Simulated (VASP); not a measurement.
# Al3Cu2 in VASP: single point with PBEsol

Aim: the single point of Al3Cu2 with PBEsol.

Everything below comes from runs of VASP 6.6.1. Logs are shortened: lines on timing, memory, paths and dates and some standing lists are left out, and cuts for length are marked.

### Step 1. The cell of the first run

The cell holds a slab with vacuum, 20 atoms: a = 4.828 Å, b = 5.993 Å, c = 23.990 Å, α = 90.00°, β = 90.00°, γ = 90.00°.

### Step 2. Single point, PBEsol

File INCAR:

```
PREC     = Accurate       # precision mode
ENCUT    = 520            # plane-wave cutoff, eV
EDIFF    = 1E-7           # SCF threshold, eV
ISMEAR   = 0              # smearing method
SIGMA    = 0.1            # smearing width, eV
LREAL    = Auto         
LASPH    = True           # aspherical terms in the spheres
NELM     = 60             # most SCF steps
ALGO     = Normal         # electronic algorithm
ISIF     = 2              # what is computed and relaxed
LWAVE    = False          # write WAVECAR
LCHARG   = False          # write CHGCAR
LDIPOL   = True         
IDIPOL   = 3            
DIPOL    = 0.5 0.5 0.500
GGA      = PS             # functional
NBANDS   = 78             # bands
```

File KPOINTS:

```
regular mesh
0
Gamma
  7 6 1
```

File POSCAR:

```
Al3Cu2
1.0
    4.8278486183      0.0000000000      0.0000000000
    0.0000000000      5.9931013832      0.0000000000
    0.0000000000      0.0000000000     23.9896520748
Cu Al
8 12
Direct
    0.7500000000      0.5000000000      0.3225061075
    0.2500000000      0.5000000000      0.3225061075
    0.2500000000      0.0000000000      0.4386219171
    0.7500000000      0.0000000000      0.4386219171
    0.7500000000      0.5000000000      0.5613780653
    0.2500000000      0.5000000000      0.5613780653
    0.2500000000      0.0000000000      0.6774946238
    0.7500000000      0.0000000000      0.6774946238
    0.0000000000      0.1495918079      0.3511810329
    0.5000000000      0.8504081921      0.3511810329
    0.0000000000      0.6700131017      0.4004848815
    0.5000000000      0.3299868983      0.4004848815
    0.5000000000      0.6619445109      0.4769938199
    0.0000000000      0.3380554891      0.4769938199
    0.5000000000      0.1619502506      0.5230050140
    0.0000000000      0.8380497494      0.5230050140
    0.0000000000      0.1700110407      0.5995150098
    0.5000000000      0.8299889593      0.5995150098
    0.0000000000      0.6495906096      0.6488195281
    0.5000000000      0.3504093904      0.6488195281
```

Potentials or basis: VASP PAW PBE potentials, release 64 (Cu, Al).

The run is started by

```bash
cat potpaw_PBE.64/Cu/POTCAR potpaw_PBE.64/Al/POTCAR > POTCAR
mpirun -np 1 vasp_std > vasp.out
```

OUTCAR:

```text
PREC = Accurate
   ENCUT = 520
   EDIFF = 1E-7
   ISMEAR = 0
   LREAL = Auto
   LASPH = True
   NELM = 60
   ISIF = 2
   GGA = PS

 ion  position               nearest neighbor table
   1  0.750  0.500  0.323-   2 2.41   2 2.41  12 2.45  11 2.45  10 2.52   9 2.52
   2  0.250  0.500  0.323-   1 2.41   1 2.41  12 2.45  11 2.45  10 2.52   9 2.52
   3  0.250  0.000  0.439-   4 2.41   4 2.41  12 2.49  11 2.49  14 2.53  13 2.53  16 2.55  15 2.55
                            10 2.58   9 2.58
   4  0.750  0.000  0.439-   3 2.41   3 2.41  12 2.49  11 2.49  14 2.53  13 2.53  16 2.55  15 2.55
                            10 2.58   9 2.58
   5  0.750  0.500  0.561-   6 2.41   6 2.41  18 2.49  17 2.49  16 2.53  15 2.53  14 2.55  13 2.55
                            20 2.58  19 2.58
   6  0.250  0.500  0.561-   5 2.41   5 2.41  18 2.49  17 2.49  16 2.53  15 2.53  14 2.55  13 2.55
                            20 2.58  19 2.58
   7  0.250  0.000  0.677-   8 2.41   8 2.41  18 2.45  17 2.45  20 2.52  19 2.52
   8  0.750  0.000  0.677-   7 2.41   7 2.41  18 2.45  17 2.45  20 2.52  19 2.52
   9  0.000  0.150  0.351-   1 2.52   2 2.52   3 2.58   4 2.58  12 2.90  12 2.90  10 3.01  10 3.01
                            11 3.11  14 3.22  11 3.34
  10  0.500  0.850  0.351-   1 2.52   2 2.52   3 2.58   4 2.58  11 2.90  11 2.90   9 3.01   9 3.01
                            12 3.11  13 3.22  12 3.34
  11  0.000  0.670  0.400-   1 2.45   2 2.45   3 2.49   4 2.49  14 2.71  10 2.90  10 2.90  13 3.03
[... 5 lines left out ...]
  14  0.000  0.338  0.477-   3 2.53   4 2.53   5 2.55   6 2.55  11 2.71  15 2.86  15 2.86  12 3.03
                            12 3.03  13 3.10  13 3.10  17 3.11  16 3.19  16 3.19   9 3.22
  15  0.500  0.162  0.523-   5 2.53   6 2.53   3 2.55   4 2.55  18 2.71  14 2.86  14 2.86  17 3.03
                            17 3.03  16 3.10  16 3.10  12 3.11  13 3.19  13 3.19  20 3.22
  16  0.000  0.838  0.523-   5 2.53   6 2.53   3 2.55   4 2.55  17 2.71  13 2.86  13 2.86  18 3.03
                            18 3.03  15 3.10  15 3.10  11 3.11  14 3.19  14 3.19  19 3.22
  17  0.000  0.170  0.600-   7 2.45   8 2.45   5 2.49   6 2.49  16 2.71  20 2.90  20 2.90  15 3.03
                            15 3.03  14 3.11  19 3.11  18 3.16  18 3.16  19 3.34
  18  0.500  0.830  0.600-   7 2.45   8 2.45   5 2.49   6 2.49  15 2.71  19 2.90  19 2.90  16 3.03
                            16 3.03  13 3.11  20 3.11  17 3.16  17 3.16  20 3.34
  19  0.000  0.650  0.649-   7 2.52   8 2.52   5 2.58   6 2.58  18 2.90  18 2.90  20 3.01  20 3.01
                            17 3.11  16 3.22  17 3.34
  20  0.500  0.350  0.649-   7 2.52   8 2.52   5 2.58   6 2.58  17 2.90  17 2.90  19 3.01  19 3.01
                            18 3.11  15 3.22  18 3.34

  LATTYP: Found a simple orthorhombic cell.
 ALAT       =     4.8278486183
 B/A-ratio  =     1.2413606675
 C/A-ratio  =     4.9690149736

  Lattice vectors:

 A1 = (   4.8278486183,   0.0000000000,   0.0000000000)
 A2 = (   0.0000000000,   5.9931013832,   0.0000000000)
 A3 = (   0.0000000000,   0.0000000000,  23.9896520748)

Analysis of symmetry for initial positions (statically):
=====================================================================
 Subroutine PRICEL returns:
 Original cell was already a primitive cell.
[... 175 lines left out ...]
   LORBIT       =      0    0 simple, 1 ext, 2 COOP (PROOUT), +10 PAW based schemes
   GGA     = PS    functional components
   LHFCALC =     F    Hartree Fock is set to
   AEXX    =    0.0000 exact exchange contribution
   IVDW    =     0    specifies the selected vdW correction
   LEPSILON=     F    determine dielectric tensor
   LRPA    =     F    only Hartree local field effects (RPA)
 non-spin polarized calculation
 Gauss-broadening in eV      SIGMA  =   0.10
  energy-cutoff  :      520.00
  volume of cell :      694.11
 maximum number of plane-waves:     18732
 NGX is ok and might be reduce to    36

 number of electron     124.0000086 magnetization

 dipolmoment           0.000000      0.000000      0.000570 electrons x Angstroem

 Free energy of the ion-electron system (eV)
  ---------------------------------------------------
  ext. energy  EPLUGINS =         0.00000000
  ---------------------------------------------------
  free energy    TOTEN  =       -81.06486276 eV

  energy without entropy =      -81.02756798  energy(sigma->0) =      -81.04621537

 E-fermi :   0.8007     XC(G=0):  -5.3782

 val. band max:        0.7908878548   @ k =   0.4286   0.0000   0.0000
 cond. band min:       0.8394281083   @ k =   0.2857   0.1667   0.0000
 fundamental gap:      0.0485402535
 Fermi energy:         0.8006570486

 k-point     1 :       0.0000    0.0000    0.0000
  band No.  band energies     occupation
      1     -10.0400      2.00000
      2      -8.9398      2.00000
      3      -7.3056      2.00000
      4      -6.1960      2.00000
      5      -6.0906      2.00000
      6      -5.5914      2.00000
[... 1221 lines left out ...]
     73       3.7812      0.00000
     74       3.7813      0.00000
 [bands above 74 left out]

------------------------ aborting loop because EDIFF is reached ----------------------------------------

 vacuum level on the upper side and lower side of the slab       (xc-potential included)        -0.063        -0.067

  FORCE on cell =-STRESS in cart. coord.  units (eV):
  Direction    XX          YY          ZZ          XY          YZ          ZX
  --------------------------------------------------------------------------------------
  -------------------------------------------------------------------------------------
  Total       -0.8610854     -1.8724974      0.4594971      0.0000000      0.0000000      0.0000000
  in kB       -1.9875937     -4.3221774      1.0606305      0.0000000      0.0000000      0.0000000
  external PRESSURE =      -1.7497135 kB  Pullay stress =       0.0000000 kB

 VOLUME and BASIS-vectors are now :
 -----------------------------------------------------------------------------
  energy-cutoff  :      520.00
  volume of cell :      694.11
      direct lattice vectors                 reciprocal lattice vectors
     4.827848618  0.000000000  0.000000000     0.207131598  0.000000000  0.000000000
     0.000000000  5.993101383  0.000000000     0.000000000  0.166858515  0.000000000
     0.000000000  0.000000000 23.989652075     0.000000000  0.000000000  0.041684640

 POSITION                                       TOTAL-FORCE (eV/Angst)
 -----------------------------------------------------------------------------------
      3.62089      2.99655      7.73681         0.000000     -0.000000     -0.036295
      1.20696      2.99655      7.73681        -0.000000      0.000000     -0.036295
      1.20696      0.00000     10.52239        -0.000000      0.000000     -0.001128
      3.62089      0.00000     10.52239        -0.000000     -0.000000     -0.001128
      3.62089      2.99655     13.46726        -0.000000      0.000000      0.001128
      1.20696      2.99655     13.46726        -0.000000      0.000000      0.001128
[... 12 lines left out ...]
      0.00000      3.89306     15.56495        -0.000000     -0.018209      0.001725
      2.41392      2.10004     15.56495        -0.000000      0.018209      0.001725
 -----------------------------------------------------------------------------------
    total drift:                                0.000000      0.000000      0.049565

  FREE ENERGIE OF THE ION-ELECTRON SYSTEM (eV)
  ---------------------------------------------------
  free  energy   TOTEN  =       -81.0648627628 eV

  energy  without entropy=      -81.0275679771  energy(sigma->0) =      -81.04621537

 vacuum level on the upper side and lower side of the slab         5.205         5.201
```

OSZICAR:

```text
N       E                     dE             d eps       ncg     rms          rms(c)
DAV:   1     0.984878661373E+03    0.98488E+03   -0.45605E+04  2496   0.147E+03
DAV:   2     0.131699989428E+02   -0.97171E+03   -0.93339E+03  2556   0.357E+02
DAV:   3    -0.921815738896E+02   -0.10535E+03   -0.98238E+02  2872   0.166E+02
[... 19 lines left out ...]
DAV:  23    -0.810648544127E+02   -0.21839E-04   -0.22000E-06  3100   0.143E-02    0.831E-04
DAV:  24    -0.810648604260E+02   -0.60133E-05   -0.36322E-07  1952   0.362E-03    0.281E-04
DAV:  25    -0.810648622228E+02   -0.17968E-05   -0.10692E-07  1802   0.118E-03    0.253E-04
DAV:  26    -0.810648627215E+02   -0.49871E-06   -0.32865E-08  1734   0.222E-03    0.243E-04
DAV:  27    -0.810648627628E+02   -0.41247E-07   -0.92896E-09  1676   0.142E-03
   1 F= -.81064863E+02 E0= -.81046215E+02  d E =-.372948E-01
```

It took 38 min on 1 thread of Intel Xeon Platinum 8259CL at 2.50GHz (Skylake/Cascade Lake), shared host; peak memory 0.95 GiB.

Results:

| Property | Result |
| --- | --- |
| Free energy | -81.0649 eV |
| Largest force | 0.036 eV/Å |
| Band gap on the k mesh | zero (bands 62 and 63 overlap by 1.10 eV) |

Forces in eV/Å, atoms in the order of the input:
```
Cu   0.000  0.000 -0.036
Cu   0.000  0.000 -0.036
Cu   0.000  0.000 -0.001
Cu   0.000  0.000 -0.001
Cu   0.000  0.000  0.001
Cu   0.000  0.000  0.001
Cu   0.000  0.000  0.036
Cu   0.000  0.000  0.036
Al   0.000 -0.018 -0.002
Al   0.000  0.018 -0.002
Al   0.000  0.004  0.009
Al   0.000 -0.004  0.009
Al   0.000 -0.013 -0.007
Al   0.000  0.013 -0.007
Al   0.000 -0.013  0.007
Al   0.000  0.013  0.007
Al   0.000  0.004 -0.009
Al   0.000 -0.004 -0.009
Al   0.000 -0.018  0.002
Al   0.000  0.018  0.002
```

Caveat: the PAW data sets were made with another functional, which shifts forces and pressure a little.

The gap in the log of VASP goes by the Fermi energy; the results here count the filled bands.